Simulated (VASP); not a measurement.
Wanted: the native input for a VASP 6.6.1 run.

```
Task                   : single point
Functional             : PBE
Potentials or basis    : VASP PAW PBE potentials, release 64 (Si, O)
Cutoff                 : 520 eV
k mesh                 : 8 × 8 × 8
Occupations            : gaussian, width 0.05 eV
Spin                   : no spin polarisation
Dipole correction      : no
Further INCAR settings : ALGO = Normal; EDIFF = 1e-07; NBANDS = 25
```

The structure of SiO2 lies in POSCAR:

```
SiO2
1.0
   -2.5842054100      2.5842054100      3.4899015985
    2.5842054100     -2.5842054100      3.4899015985
    2.5842054100      2.5842054100     -3.4899015985
Si O
2 4
Direct
    0.0000000000      0.0000000000      0.0000000000
    0.7500000000      0.2500000000      0.5000000000
    0.9670112748      0.6250000000      0.8420112748
    0.3750000000      0.2170112748      0.3420112748
    0.7829887252      0.1250000000      0.1579887252
    0.8750000000      0.0329887252      0.6579887252
```

This cell differs from its parent crystal: ratio of the length along z to the lengths across it x 0.92, volume and fractional coordinates fixed.

These files were run (other wordings do the same):

INCAR

```
SYSTEM = SiO2
  PREC = Accurate
  ENCUT = 520
  EDIFF = 1E-7
  ISMEAR = 0
  SIGMA = 0.05
  LREAL = .False.
  LASPH = .True.
  NELM = 100
  ALGO = Normal
  ISIF = 2
  LWAVE = .False.
  LCHARG = .True.
  GGA = PE
  LELF = .True.
  LVHAR = .True.
  NBANDS = 25
```

KPOINTS

```
regular mesh
0
Gamma
  8 8 8
  0 0 0
```

Potentials or basis: VASP PAW PBE potentials, release 64 (Si, O).

Command:

```bash
$ cat potpaw_PBE.64/Si/POTCAR potpaw_PBE.64/O/POTCAR > POTCAR
$ mpirun -np 1 vasp_std > vasp.out
```

It gave:

| Quantity | Value |
| --- | --- |
| Pressure | -0.5 GPa |
| Largest force | 0.101 eV/Å |
| Band gap on the k mesh | 5.70 eV |

It took 120 s on 1 thread of Intel(R) Xeon(R) Platinum 8488C (Sapphire Rapids) (shared host), peak memory 0.29 GiB.
